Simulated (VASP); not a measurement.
A run of VASP 6.6.1 is set up as follows.

The input INCAR:

```
  ALGO = Normal
  DIPOL = 0.5 0.5 0.500
  EDIFF = 1E-6
  ENCUT = 520
  GGA = PE
  GGA_COMPAT = F
  IDIPOL = 3
  ISIF = 2
  ISMEAR = 0
  IVDW = 12
  LASPH = T
  LCHARG = F
  LDIPOL = T
  LREAL = F
  LWAVE = F
  NBANDS = 16
  NELM = 120
  NELMDL = -8
  PREC = Accurate
  SIGMA = 0.02
```

KPOINTS

```
k-points
0
Gamma
  12 12 1
```

File POSCAR:

```
GaN
1.0
    3.0900000000      0.0000000000      0.0000000000
   -1.5450000000      2.6760184977      0.0000000000
    0.0000000000      0.0000000000     28.0000000000
Ga N
1 1
Direct
    0.3333333333      0.6666666667      0.5127500000
    0.6666666667      0.3333333333      0.4872500000
```

Potentials or basis: VASP PAW PBE potentials, release 64 (Ga_d, N).

Launch:

```console
$ cat potpaw_PBE.64/Ga_d/POTCAR potpaw_PBE.64/N/POTCAR > POTCAR
$ mpirun -np 1 vasp_std > vasp.out
```

(1) What does it give for the dispersion energy per atom?

(2) Predict the band gap on the k mesh.

Answers

(1) -0.095 eV.

(2) 0.79 eV.

Caveat: semilocal functionals underestimate gaps, and a narrow one can read as zero.

Cost: the PBE+D3(BJ) single point behind this (2 atoms in its input) took 2.1 min of wall time on one MPI rank of Intel Xeon 8481C. The host was shared, so the time is rough.
